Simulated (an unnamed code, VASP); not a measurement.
ZnPb2N2: VASP beside the unnamed code

```
CELL_PARAMETERS angstrom
-2.23244 2.23244 5.41564
2.23244 -2.23244 5.41564
2.23244 2.23244 -5.41564
ATOMIC_POSITIONS crystal
Zn 0.00000 0.00000 0.00000
Pb 0.37110 0.37110 0.00000
Pb 0.62890 0.62890 0.00000
N 0.25000 0.75000 0.50000
N 0.75000 0.25000 0.50000
```

Alike in both runs: task relaxation of cell and atoms; functional PBE; k mesh 6 × 6 × 6; occupations gaussian, width 0.1 eV; no spin polarisation.

|  | VASP | unnamed code |
| --- | --- | --- |
| version | VASP 6.6.1 | unnamed code |
| potentials or method | VASP PAW PBE potentials, release 64 (Zn, Pb_d, N) | scalar-relativistic, plane waves, PAW |
| plane-wave cutoff (eV) | 600 | 420 |
| valence electrons in the cell | 50 | 50 |

|  | VASP | unnamed code | unnamed code less VASP |
| --- | --- | --- | --- |
| gap on the k mesh at the Fermi level, each at its own relaxed structure (eV) | none | none | - |
| relaxed volume (Å³/atom) | 19.32 | 19.47 | +0.153 |
| relaxed length of the cell vector where the two differ most in proportion (Å) | 5.969 | 6.045 | +0.0759 |

A gap of «none» marks a metal or a gap that the smearing closes.

Neither program's run includes spin-orbit coupling.

Time and hardware:

- unnamed code: 32 s of wall time on 1 thread of an Intel Xeon Platinum 8375C (Ice Lake), started by `dft run input.yaml --threads 1 --pin off --max-ram 2560MiB --backend cpu --events-out ev --progress --plain --runs-dir out`.

Each run was timed once on a shared host, so it is rough. The unnamed code's time covers its whole relaxation, of 5 steps. The unnamed code was a development build. These times show the scale of the cost.
